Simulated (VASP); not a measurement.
# TaSe2F (P4/mmm) in VASP: single point with PBE

Aim: the single point of TaSe2F with PBE.

All numbers are computed with VASP 6.6.1; they aren't measurements. Logs are shortened: lines on timing, memory, paths and dates and some standing lists are left out, and cuts for length are marked.

## (1) The cell of the first run

It takes space group P4/mmm (No. 123, tetragonal). Conventional cell: a = 5.002 Å, b = 5.002 Å, c = 4.101 Å, α = 90.00°, β = 90.00°, γ = 90.00°. Within 2.7 Å of Ta (site symmetry 4/mmm) lie 2 F at 2.05 Å and 4 Se at 2.50 Å. Within 3.3 Å of Se (site symmetry mmm) lie 2 Ta at 2.50 Å and 4 F at 3.23 Å. F (site symmetry 4/mmm) has 2 Ta at 2.05 Å within 2.7 Å.

## (2) Single point, PBE

POSCAR reads:

```
TaSe2F
1.0
    5.0024281529      0.0000000000      0.0000000000
    0.0000000000      5.0024281529      0.0000000000
    0.0000000000      0.0000000000      4.1006108151
Ta Se F
1 2 1
Direct
    0.5000000000      0.5000000000      0.0000000000
    0.0000000000      0.5000000000      0.0000000000
    0.5000000000      0.0000000000      0.0000000000
    0.5000000000      0.5000000000      0.5000000000
```

INCAR.step1 reads:

```
PREC = Accurate
ENCUT = 520
EDIFF = 1E-7
ISMEAR = 0
SIGMA = 0.1
LREAL = False
LASPH = True
NELM = 100
ALGO = Normal
ISIF = 2
LWAVE = False
LCHARG = True
LMAXMIX = 4
GGA = PE
NBANDS = 23
```

KPOINTS.step1 reads:

```
Automatic mesh
0
Gamma
  10 10 12
```

INCAR.step2 reads:

```
PREC = Accurate
ENCUT = 520
EDIFF = 1E-7
ISMEAR = -5
SIGMA = 0.1
LREAL = False
LASPH = True
NELM = 100
ALGO = Normal
ISIF = 2
LWAVE = False
LCHARG = False
LMAXMIX = 4
GGA = PE
LORBIT = 11
NEDOS = 2001
ICHARG = 11
```

KPOINTS.step2 reads:

```
Automatic mesh
0
Gamma
  15 15 18
```

Potentials or basis: VASP PAW PBE potentials, release 64 (Ta_pv, Se, F).

Command:

```bash
cat potpaw_PBE.64/Ta_pv/POTCAR potpaw_PBE.64/Se/POTCAR potpaw_PBE.64/F/POTCAR > POTCAR
cp INCAR.step1 INCAR
cp KPOINTS.step1 KPOINTS
mpirun -np 1 vasp_std > vasp.out
cp INCAR.step2 INCAR
cp KPOINTS.step2 KPOINTS
mpirun -np 1 vasp_std > vasp.out
```

OUTCAR:

```text
PREC = Accurate
   ENCUT = 520
   EDIFF = 1E-7
   ISMEAR = -5
   LREAL = False
   LASPH = True
   NELM = 100
   ISIF = 2
   GGA = PE
   LORBIT = 11
   ICHARG = 11

 ion  position               nearest neighbor table
   1  0.500  0.500  0.000-   4 2.05   4 2.05   2 2.50   3 2.50   3 2.50   2 2.50
   2  0.000  0.500  0.000-   1 2.50   1 2.50
   3  0.500  0.000  0.000-   1 2.50   1 2.50
   4  0.500  0.500  0.500-   1 2.05   1 2.05

  LATTYP: Found a simple tetragonal cell.
 ALAT       =     5.0024281529
 C/A-ratio  =     0.8197240799

  Lattice vectors:

 A1 = (   5.0024281529,   0.0000000000,   0.0000000000)
 A2 = (   0.0000000000,   5.0024281529,   0.0000000000)
 A3 = (   0.0000000000,   0.0000000000,   4.1006108151)

Analysis of symmetry for initial positions (statically):
=====================================================================
 Subroutine PRICEL returns:
 Original cell was already a primitive cell.

 Routine SETGRP: Setting up the symmetry group for a
 simple tetragonal supercell.

 Subroutine GETGRP returns: Found 16 space group operations
 (whereof 16 operations were pure point group operations)
 out of a pool of 16 trial point group operations.

The static configuration has the point symmetry D_4h.

Analysis of symmetry for dynamics (positions and initial velocities):
=====================================================================
 Subroutine PRICEL returns:
 Original cell was already a primitive cell.

 Routine SETGRP: Setting up the symmetry group for a
 simple tetragonal supercell.

 Subroutine GETGRP returns: Found 16 space group operations
 (whereof 16 operations were pure point group operations)
 out of a pool of 16 trial point group operations.

The dynamic configuration has the point symmetry D_4h.

 Subroutine INISYM returns: Found 16 space group operations
 (whereof 16 operations are pure point group operations),
 and found     1 'primitive' translations

----------------------------------------------------------------------------------------

                                     Primitive cell

  volume of cell :     102.6149

  direct lattice vectors                    reciprocal lattice vectors
     5.002428153  0.000000000  0.000000000     0.199902921  0.000000000  0.000000000
     0.000000000  5.002428153  0.000000000     0.000000000  0.199902921  0.000000000
     0.000000000  0.000000000  4.100610815     0.000000000  0.000000000  0.243866108

  length of vectors
     5.002428153  5.002428153  4.100610815     0.199902921  0.199902921  0.243866108

  position of ions in fractional coordinates (direct lattice)
     0.500000000  0.500000000  0.000000000
     0.000000000  0.500000000  0.000000000
     0.500000000  0.000000000  0.000000000
     0.500000000  0.500000000  0.500000000

  ion indices of the primitive-cell ions
   primitive index   ion index
                 1           1
                 2           2
                 3           3
                 4           4

----------------------------------------------------------------------------------------

 KPOINTS: Automatic mesh

Automatic generation of k-mesh.
 Grid dimensions read from file:
 generate k-points for:   15   15   18

 Generating k-lattice:

  Cartesian coordinates                     Fractional coordinates (reciprocal lattice)
     0.013326861  0.000000000  0.000000000     0.066666667  0.000000000  0.000000000
     0.000000000  0.013326861  0.000000000     0.000000000  0.066666667  0.000000000
     0.000000000  0.000000000  0.013548117     0.000000000  0.000000000  0.055555556

  Length of vectors
     0.013326861  0.013326861  0.013548117

  Shift w.r.t. Gamma in fractional coordinates (k-lattice)
     0.000000000  0.000000000  0.000000000

 TETIRR: Found   6057 inequivalent tetrahedra from    24300

 Subroutine IBZKPT returns following result:
 ===========================================

 Found    360 irreducible k-points:

 Following reciprocal coordinates:
            Coordinates               Weight
  0.000000  0.000000  0.000000      1.000000
  0.066667  0.000000  0.000000      4.000000
  0.133333  0.000000  0.000000      4.000000
  0.200000  0.000000  0.000000      4.000000
  0.266667  0.000000  0.000000      4.000000
  0.333333  0.000000  0.000000      4.000000
[... 16 lines left out ...]
  0.266667  0.200000  0.000000      8.000000
  0.333333  0.200000  0.000000      8.000000
 [... further k-points ...]
   k-points           NKPTS =    360   k-points in BZ     NKDIM =    360   number of bands    NBANDS=     19
   number of dos      NEDOS =   2001   number of ions     NIONS =      4
   total plane-waves  NPLWV =  48000
   dimension x,y,z NGX =    40 NGY =   40 NGZ =   30
   dimension x,y,z NGXF=    80 NGYF=   80 NGZF=   60
   ions per type =               1   2   1
   NGX,Y,Z   is equivalent  to a cutoff of  13.29, 13.29, 12.16 a.u.
   NGXF,Y,Z  is equivalent  to a cutoff of  26.59, 26.59, 24.33 a.u.
 SYSTEM =  unknown system
   PREC   = accura    normal or accurate (medium, high low for compatibility)
   ISTART =      0    job   : 0-new  1-cont  2-samecut
   ICHARG =     11    charge: 1-file 2-atom 10-const
   ISPIN  =      1    spin polarized calculation?
   LNONCOLLINEAR =      F non collinear calculations
   LSORBIT =      F    spin-orbit coupling
   LASPH  =      T    aspherical Exc in radial PAW
   ENCUT  =  520.0 eV  38.22 Ry    6.18 a.u.   9.30  9.30  7.62*2*pi/ulx,y,z
   NELM   =    100;   NELMIN=  2; NELMDL=  0     # of ELM steps
   EDIFF  = 0.1E-06   stopping-criterion for ELM
   LREAL  =      F    real-space projection
   EDIFFG = 0.1E-05   stopping-criterion for IOM
   NSW    =      0    number of steps for IOM
   IBRION =     -1    ionic relax: 0-MD 1-quasi-New 2-CG
   NFREE  =      0    steps in history (QN), initial steepest desc. (CG)
   ISIF   =      2    stress and relaxation
   ISYM   =      2    0-nonsym 1-usesym 2-fastsym
   POTIM  = 0.5000    time-step for ionic-motion
   TEBEG  =    0.0;   TEEND  =   0.0 temperature during run
   PSTRESS=    0.0 pullay stress
   NELECT =      30.0000    total number of electrons
   NUPDOWN=      -1.0000    fix difference up-down
   EMIN   =  10.00;   EMAX   =-10.00  energy-range for DOS
   EFERMI =   0.00;   METHOD = LEGACY
   ISMEAR =    -5;   SIGMA  =   0.10  broadening in eV -4-tet -1-fermi 0-gaus
   EFERMI_NEDOS =   21; number of points for ismear=-14 and -15
   IALGO  =     38    algorithm
   IMIX   =      4    mixing-type and parameters
     AMIX     =   0.40;   BMIX     =  1.00
     AMIX_MAG =   1.60;   BMIX_MAG =  1.00
  volume/ion in A,a.u.               =      25.65       173.12
  Fermi-wavevector in a.u.,A,eV,Ry     =   1.086539  2.053260 16.062577  1.180566
  Thomas-Fermi vector in A             =   2.222678
   LORBIT       =     11    0 simple, 1 ext, 2 COOP (PROOUT), +10 PAW based schemes
   GGA     = PE    functional components
   LHFCALC =     F    Hartree Fock is set to
   AEXX    =    0.0000 exact exchange contribution
   IVDW    =     0    specifies the selected vdW correction
   LEPSILON=     F    determine dielectric tensor
   LRPA    =     F    only Hartree local field effects (RPA)
 non-spin polarized calculation
 Fermi weights with tetrahedron method with Bloechl corrections
  energy-cutoff  :      520.00
  volume of cell :      102.61
 maximum number of plane-waves:      2794
 NGX is ok and might be reduce to    40

 number of electron      30.0000003 magnetization

 Free energy of the ion-electron system (eV)
  ---------------------------------------------------
  ext. energy  EPLUGINS =         0.00000000
  ---------------------------------------------------
  free energy    TOTEN  =       -25.21598042 eV

  energy without entropy =      -25.21598042  energy(sigma->0) =      -25.21598042

 E-fermi :   1.7006     XC(G=0):  -8.4911

 val. band max:        1.7054176529   @ k =   0.4000   0.3333   0.1111
 cond. band min:       1.6809004992   @ k =   0.2000   0.0000   0.1667
 fundamental gap:     -0.0245171538
 Fermi energy:         1.7005719916

 k-point     1 :       0.0000    0.0000    0.0000
  band No.  band energies     occupation
      1     -34.7350      2.00000
      2     -34.4023      2.00000
      3     -34.4023      2.00000
      4     -24.1921      2.00000
      5     -11.7570      2.00000
      6     -10.8226      2.00000
[... 11 lines left out ...]
     18       1.3342      2.43371
     19       3.0943      0.00000

 k-point     2 :       0.0667    0.0000    0.0000
  band No.  band energies     occupation
      1     -34.7350      2.00000
      2     -34.4024      2.00000
      3     -34.4023      2.00000
      4     -24.1920      2.00000
      5     -11.7394      2.00000
      6     -10.8211      2.00000
[... 11 lines left out ...]
     18       1.6826      0.86360
     19       3.2259      0.00000

 k-point     3 :       0.1333    0.0000    0.0000
  band No.  band energies     occupation
      1     -34.7349      2.00000
      2     -34.4027      2.00000
      3     -34.4023      2.00000
      4     -24.1918      2.00000
      5     -11.6888      2.00000
      6     -10.8166      2.00000
[... 11 lines left out ...]
     18       2.1162     -0.02582
     19       3.2945      0.00000

 k-point     4 :       0.2000    0.0000    0.0000
  band No.  band energies     occupation
      1     -34.7349      2.00000
      2     -34.4031      2.00000
      3     -34.4022      2.00000
      4     -24.1917      2.00000
      5     -11.6123      2.00000
      6     -10.8095      2.00000
[... 407 lines left out ...]
     18       2.7457      0.00000
     19       4.1955      0.00000

 k-point    23 :       0.2667    0.2000    0.0000
  band No.  band energies     occupation
      1     -34.7347      2.00000
      2     -34.4034      2.00000
      3     -34.4029      2.00000
      4     -24.1914      2.00000
      5     -11.3594      2.00000
      6     -10.7877      2.00000
[... 11 lines left out ...]
     18       3.0737      0.00000
     19       4.2745      0.00000

 k-point    24 :       0.3333    0.2000    0.0000
  band No.  band energies     occupation
      1     -34.7347      2.00000
      2     -34.4038      2.00000
      3     -34.4028      2.00000
      4     -24.1912      2.00000
      5     -11.2620      2.00000
      6     -10.7777      2.00000
[... 11 lines left out ...]
     18       3.4573      0.00000
     19       4.3212      0.00000

 [... further k-points ...]
[... 5 lines left out ...]
  --------------------------------------------------------------------------------------
  -------------------------------------------------------------------------------------
  Total        0.1092915      0.1092915      0.0442286      0.0000000      0.0000000      0.0000000
  in kB        1.7064235      1.7064235      0.6905628      0.0000000      0.0000000      0.0000000
  external PRESSURE =       1.3678033 kB  Pullay stress =       0.0000000 kB

 VOLUME and BASIS-vectors are now :
 -----------------------------------------------------------------------------
  energy-cutoff  :      520.00
  volume of cell :      102.61
      direct lattice vectors                 reciprocal lattice vectors
     5.002428153  0.000000000  0.000000000     0.199902921  0.000000000  0.000000000
     0.000000000  5.002428153  0.000000000     0.000000000  0.199902921  0.000000000
     0.000000000  0.000000000  4.100610815     0.000000000  0.000000000  0.243866108

 POSITION                                       TOTAL-FORCE (eV/Angst)
 -----------------------------------------------------------------------------------
      2.50121      2.50121      0.00000         0.000000      0.000000      0.000000
      0.00000      2.50121      0.00000         0.000000      0.000000      0.000000
      2.50121      0.00000      0.00000         0.000000      0.000000      0.000000
      2.50121      2.50121      2.05031         0.000000      0.000000      0.000000
 -----------------------------------------------------------------------------------
    total drift:                                0.000000      0.000000     -0.000000

  FREE ENERGIE OF THE ION-ELECTRON SYSTEM (eV)
  ---------------------------------------------------
  free  energy   TOTEN  =       -25.2159804222 eV

  energy  without entropy=      -25.2159804222  energy(sigma->0) =      -25.21598042

 total charge

# of ion       s       p       d       tot
------------------------------------------
    1        0.293   6.192   2.190   8.676
    2        1.454   2.394   0.025   3.872
    3        1.454   2.394   0.025   3.872
    4        1.737   4.376   0.000   6.113
--------------------------------------------------
tot          4.937  15.356   2.240  22.533
```

Wall time 6.3 min (1 thread of Intel Xeon 6975P-C (Granite Rapids), shared host); peak memory 0.79 GiB.

What came out:

| Item | Value |
| --- | --- |
| Valence electrons inside the program's atomic spheres | Ta 8.68; Se 3.87; F 6.11 |

Caveat: spin-orbit coupling is left out, which moves the levels of the heavy elements.
